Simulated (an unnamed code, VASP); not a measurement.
# Zn2Cd3Se: VASP beside the unnamed code

```
CELL_PARAMETERS angstrom
4.11016 0.00000 0.00000
0.00000 4.11016 0.00000
0.00000 0.00000 7.70183
ATOMIC_POSITIONS crystal
Zn 0.50000 0.00000 0.72107
Zn 0.00000 0.50000 0.27893
Cd 0.50000 0.00000 0.36694
Cd 0.00000 0.50000 0.63306
Cd 0.00000 0.00000 0.00000
Se 0.50000 0.50000 0.00000
```

Change from the starting cell: species swapped into the Hf2SiAs3 type (P-4m2, No. 115).

Alike in both runs: task relaxation of cell and atoms; functional PBE; k mesh 8 × 8 × 4; occupations gaussian, width 0.1 eV; no spin polarisation.

```csv
,VASP,unnamed code
version,VASP 6.6.1,unnamed code
potentials or method,"VASP PAW PBE potentials, release 64 (Zn, Cd, Se)","scalar-relativistic, plane waves, PAW"
plane-wave cutoff (eV),600,420
valence electrons in the cell,66,100
```

```csv
,VASP,unnamed code,unnamed code less VASP
"gap on the k mesh at the Fermi level, each at its own relaxed structure (eV)",none,none,-
relaxed volume (Å³/atom),22.11,22.01,-0.103
relaxed length of the cell vector where the two differ most in proportion (Å),8.135,8.108,-0.0269
```

A gap of «none» marks a metal or a gap that the smearing closes. VASP's potentials hold 66 valence electrons a cell and the unnamed code's 100, so a difference there can come from the potentials and not from the codes.

Time and hardware:

|  | VASP | unnamed code |
| --- | --- | --- |
| wall time | not given | 5.2 min |
| run on | 1 core | 1 thread |
| processor | Intel Xeon Platinum 8488C (Sapphire Rapids) | AMD EPYC 7R43 (Zen 3) |
| launch command | `mpirun -np 1 vasp_std > vasp.out` | `dft run input.yaml --threads 1 --pin off --max-ram 2560MiB --backend cpu --events-out ev --progress --plain --runs-dir out` |

Each time is that of a single run on a host shared with other jobs, which can slow it. The unnamed code's time covers its whole relaxation, of 6 steps. The unnamed code was a development build.
